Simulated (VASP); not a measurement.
BaZrO3: single point with PBE

The system is BaZrO3.

```
Ba Zr O
1.0
     4.21928    0.00000    0.00000
     0.00000    4.21928    0.00000
     0.00000    0.00000    4.13601
Ba Zr O
1 1 3
Direct
  0.00000 0.00000 0.00000
  0.50000 0.50000 0.50000
  0.00000 0.50000 0.50000
  0.50000 0.00000 0.50000
  0.50000 0.50000 0.00000
```

- Program: VASP 6.6.1
- Task: single point
- Functional: PBE
- Potentials or basis: VASP PAW PBE potentials, release 64 (Ba_sv, Zr_sv, O_h)
- Cutoff: 1340 eV
- k mesh: 6 × 6 × 6
- Occupations: gaussian, width 0.05 eV
- Spin: no spin polarisation

- Pressure: 5.1 GPa
- Band gap on the k mesh: 3.12 eV (least direct gap 3.33 eV)

Stress tensor (GPa, compression positive):
```
3.45 0.00 0.00
0.00 3.45 0.00
0.00 0.00 8.48
```

Levels at points of the mesh, in eV from the valence-band top:
```tsv
k point	band 18	band 19	band 20	band 21	band 22	band 23
(0.00, 0.00, 0.00)	-0.25	-0.25	-0.20	3.12	3.21	3.21
(0.50, 0.00, 0.00)	-1.66	-0.47	-0.43	3.64	5.62	5.64
(0.50, 0.50, 0.00)	-1.03	-0.74	-0.12	5.61	5.61	6.31
(0.00, 0.00, 0.50)	-1.69	-0.48	-0.48	3.61	5.86	5.86
(0.50, 0.00, 0.50)	-0.90	-0.82	-0.08	5.60	5.81	6.46
(0.50, 0.50, 0.50)	-0.03	0.00	0.00	5.90	6.00	6.00
```

It took 4.8 min on 1 thread of Intel(R) Xeon(R) Platinum 8375C CPU @ 2.90GHz (Ice Lake) (shared host), peak memory 0.59 GiB.

Caveat: the stress differs along the axes, from 3 to 8 GPa; spin-orbit coupling is left out, which moves the levels of the heavy elements. A k mesh can miss the band edges.
